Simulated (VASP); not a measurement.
# MgS (I4/mmm) in VASP: single point with PBE

Aim: the single point of MgS with PBE.

Program: VASP 6.6.1. These are calculated values, not measurements. Logs are shortened: lines on timing, memory, paths and dates and some standing lists are left out, and cuts for length are marked.

**1. The cell of the first run**

It takes space group I4/mmm (No. 139, tetragonal). The conventional cell has a = 3.661 Å, b = 3.661 Å, c = 5.263 Å, α = 90.00°, β = 90.00°, γ = 90.00°. Within 3.4 Å of Mg (site symmetry 4/mmm) lie 6 S at 2.59 to 2.63 Å. S (site symmetry 4/mmm) has 6 Mg at 2.59 to 2.63 Å within 3.4 Å.

**2. Single point, PBE**

INCAR reads:

```
PREC     = Accurate       # precision mode
ENCUT    = 600            # plane-wave cutoff, eV
EDIFF    = 1E-6           # SCF threshold, eV
ISMEAR   = 0              # smearing method
SIGMA    = 0.01           # smearing width, eV
LREAL    = False          # projectors in reciprocal space
LASPH    = True           # aspherical terms in the spheres
NELM     = 120            # most SCF steps
ALGO     = Normal         # electronic algorithm
ISIF     = 2              # what is computed and relaxed
LWAVE    = False          # write WAVECAR
LCHARG   = True           # write CHGCAR
GGA      = PE             # functional
LELF     = True           # ELF
LVHAR    = True         
NBANDS   = 11             # bands
GGA_COMPAT= False
```

KPOINTS reads:

```
regular mesh
0
Gamma
  6 6 6
```

POSCAR reads:

```
MgS
1.0
    0.0000000000      2.5889595139      2.6312504399
    2.5889595139      0.0000000000      2.6312504399
    2.5889595139      2.5889595139      0.0000000000
Mg S
1 1
Direct
    0.0000000000      0.0000000000      0.0000000000
    0.5000000000      0.5000000000      0.5000000000
```

Potentials or basis: VASP PAW PBE potentials, release 64 (Mg, S).

Started as:

```sh
$ cat potpaw_PBE.64/Mg/POTCAR potpaw_PBE.64/S/POTCAR > POTCAR
$ mpirun -np 1 vasp_std > vasp.out
```

OUTCAR:

```text
PREC = Accurate
   ENCUT = 600
   EDIFF = 1E-6
   ISMEAR = 0
   LREAL = False
   LASPH = True
   NELM = 120
   ISIF = 2
   GGA = PE

 ion  position               nearest neighbor table
   1  0.000  0.000  0.000-   2 2.59   2 2.59   2 2.59   2 2.59   2 2.63   2 2.63
   2  0.500  0.500  0.500-   1 2.59   1 2.59   1 2.59   1 2.59   1 2.63   1 2.63

  LATTYP: Found a body centered tetragonal cell.
 ALAT       =     3.6613416570
 C/A-ratio  =     1.4373148897

  Lattice vectors:

 A1 = (  -2.5889595139,   0.0000000000,   2.6312504399)
 A2 = (   2.5889595139,   0.0000000000,   2.6312504399)
 A3 = (   0.0000000000,   2.5889595139,  -2.6312504399)

Analysis of symmetry for initial positions (statically):
=====================================================================
 Subroutine PRICEL returns:
 Original cell was already a primitive cell.

 Routine SETGRP: Setting up the symmetry group for a
 body centered tetragonal supercell.

 Subroutine GETGRP returns: Found 16 space group operations
 (whereof 16 operations were pure point group operations)
 out of a pool of 16 trial point group operations.

The static configuration has the point symmetry D_4h.

Analysis of symmetry for dynamics (positions and initial velocities):
=====================================================================
 Subroutine PRICEL returns:
 Original cell was already a primitive cell.

 Routine SETGRP: Setting up the symmetry group for a
 body centered tetragonal supercell.

 Subroutine GETGRP returns: Found 16 space group operations
 (whereof 16 operations were pure point group operations)
 out of a pool of 16 trial point group operations.

The dynamic configuration has the point symmetry D_4h.

 Subroutine INISYM returns: Found 16 space group operations
 (whereof 16 operations are pure point group operations),
 and found     1 'primitive' translations

----------------------------------------------------------------------------------------

                                     Primitive cell

  volume of cell :      35.2730

  direct lattice vectors                    reciprocal lattice vectors
     0.000000000  2.588959514  2.631250440    -0.193127779  0.193127779  0.190023721
     2.588959514  0.000000000  2.631250440     0.193127779 -0.193127779  0.190023721
     2.588959514  2.588959514  0.000000000     0.193127779  0.193127779 -0.190023721

  length of vectors
     3.691366988  3.691366988  3.661341657     0.332724650  0.332724650  0.332724650

  position of ions in fractional coordinates (direct lattice)
     0.000000000  0.000000000  0.000000000
[... 83 lines left out ...]
   NFREE  =      0    steps in history (QN), initial steepest desc. (CG)
   ISIF   =      2    stress and relaxation
   ISYM   =      2    0-nonsym 1-usesym 2-fastsym
   POTIM  = 0.5000    time-step for ionic-motion
   TEBEG  =    0.0;   TEEND  =   0.0 temperature during run
   PSTRESS=    0.0 pullay stress
   NELECT =       8.0000    total number of electrons
   NUPDOWN=      -1.0000    fix difference up-down
   EMIN   =  10.00;   EMAX   =-10.00  energy-range for DOS
   EFERMI =   0.00;   METHOD = LEGACY
   ISMEAR =     0;   SIGMA  =   0.01  broadening in eV -4-tet -1-fermi 0-gaus
   EFERMI_NEDOS =   21; number of points for ismear=-14 and -15
   IALGO  =     38    algorithm
   IMIX   =      4    mixing-type and parameters
     AMIX     =   0.40;   BMIX     =  1.00
     AMIX_MAG =   1.60;   BMIX_MAG =  1.00
  volume/ion in A,a.u.               =      17.64       119.02
  Fermi-wavevector in a.u.,A,eV,Ry     =   0.998368  1.886642 13.561449  0.996738
  Thomas-Fermi vector in A             =   2.130587
   LORBIT       =      0    0 simple, 1 ext, 2 COOP (PROOUT), +10 PAW based schemes
   GGA     = PE    functional components
   LHFCALC =     F    Hartree Fock is set to
   AEXX    =    0.0000 exact exchange contribution
   IVDW    =     0    specifies the selected vdW correction
   LEPSILON=     F    determine dielectric tensor
   LRPA    =     F    only Hartree local field effects (RPA)
 non-spin polarized calculation
 Gauss-broadening in eV      SIGMA  =   0.01
  energy-cutoff  :      600.00
  volume of cell :       35.27
 maximum number of plane-waves:      1211
 NGX is ok and might be reduce to    30

 number of electron       7.9999999 magnetization

 Free energy of the ion-electron system (eV)
  ---------------------------------------------------
  ext. energy  EPLUGINS =         0.00000000
  ---------------------------------------------------
  free energy    TOTEN  =        -8.49789405 eV

  energy without entropy =       -8.49789405  energy(sigma->0) =       -8.49789405

 E-fermi :   3.8826     XC(G=0):  -9.6809

 val. band max:        3.7582810082   @ k =   0.0000   0.0000   0.0000
 cond. band min:       6.4574712204   @ k =   0.5000   0.0000   0.5000
 fundamental gap:      2.6991902121
 Fermi energy:         3.8826329645

 k-point     1 :       0.0000    0.0000    0.0000
  band No.  band energies     occupation
      1      -8.9452      2.00000
      2       3.6902      2.00000
      3       3.6902      2.00000
      4       3.7583      2.00000
      5       7.4106      0.00000
      6      11.5571      0.00000
      7      11.7249      0.00000
      8      11.7249      0.00000
      9      13.9467      0.00000
     10      14.1704      0.00000
     11      16.2494      0.00000
[... 309 lines left out ...]
 k-point    24 :       0.5000    0.0000    0.3333
  band No.  band energies     occupation
      1      -7.3673      2.00000
      2      -0.1938      2.00000
      3       1.3947      2.00000
      4       2.2431      2.00000
      5       7.3766      0.00000
      6       9.3256      0.00000
      7      13.7189      0.00000
      8      14.0018      0.00000
      9      16.5285      0.00000
     10      18.3971      0.00000
     11      19.6893      0.00000

 [... further k-points ...]
[... 5 lines left out ...]
  --------------------------------------------------------------------------------------
  -------------------------------------------------------------------------------------
  Total        0.3039829      0.3039829     -0.0592402      0.0000000     -0.0000000      0.0000000
  in kB       13.8075615     13.8075615     -2.6908197      0.0000000     -0.0000000      0.0000000
  external PRESSURE =       8.3081011 kB  Pullay stress =       0.0000000 kB

 VOLUME and BASIS-vectors are now :
 -----------------------------------------------------------------------------
  energy-cutoff  :      600.00
  volume of cell :       35.27
      direct lattice vectors                 reciprocal lattice vectors
     0.000000000  2.588959514  2.631250440    -0.193127779  0.193127779  0.190023721
     2.588959514  0.000000000  2.631250440     0.193127779 -0.193127779  0.190023721
     2.588959514  2.588959514  0.000000000     0.193127779  0.193127779 -0.190023721

 POSITION                                       TOTAL-FORCE (eV/Angst)
 -----------------------------------------------------------------------------------
      0.00000      0.00000      0.00000         0.000000      0.000000      0.000000
      2.58896      2.58896      2.63125         0.000000     -0.000000     -0.000000
 -----------------------------------------------------------------------------------
    total drift:                               -0.000000     -0.000000      0.000000

  FREE ENERGIE OF THE ION-ELECTRON SYSTEM (eV)
  ---------------------------------------------------
  free  energy   TOTEN  =        -8.4978940506 eV

  energy  without entropy=       -8.4978940506  energy(sigma->0) =       -8.49789405
```

OSZICAR:

```text
N       E                     dE             d eps       ncg     rms          rms(c)
DAV:   1     0.229785679283E+02    0.22979E+02   -0.38708E+03   700   0.666E+02
DAV:   2    -0.725893957117E+01   -0.30238E+02   -0.27650E+02   837   0.998E+01
DAV:   3    -0.889627200413E+01   -0.16373E+01   -0.16350E+01   810   0.248E+01
DAV:   4    -0.890586336986E+01   -0.95914E-02   -0.95903E-02   831   0.226E+00
DAV:   5    -0.890593721169E+01   -0.73842E-04   -0.73841E-04   848   0.198E-01    0.440E+00
DAV:   6    -0.853851234659E+01    0.36742E+00   -0.78846E-01   741   0.351E+00    0.343E+00
DAV:   7    -0.849805288528E+01    0.40459E-01   -0.21796E-01   786   0.203E+00    0.228E+00
DAV:   8    -0.849817879192E+01   -0.12591E-03   -0.15034E-02   726   0.749E-01    0.102E+00
DAV:   9    -0.849787957324E+01    0.29922E-03   -0.82150E-04   777   0.167E-01    0.350E-01
DAV:  10    -0.849789728217E+01   -0.17709E-04   -0.22633E-04   788   0.698E-02    0.414E-02
DAV:  11    -0.849789415060E+01    0.31316E-05   -0.21224E-05   783   0.205E-02    0.198E-02
DAV:  12    -0.849789405062E+01    0.99982E-07   -0.70419E-07   485   0.528E-03
   1 F= -.84978941E+01 E0= -.84978941E+01  d E =-.182070E-71
```

Run time: 23 s. Hardware: 1 thread of Intel Xeon 8481C, shared host; peak memory 0.17 GiB.

What came out:

| Item | Value |
| --- | --- |
| Free energy | -8.4979 eV |
| Pressure | 0.8 GPa |
| Band gap on the k mesh | 2.70 eV (least direct gap 3.65 eV) |
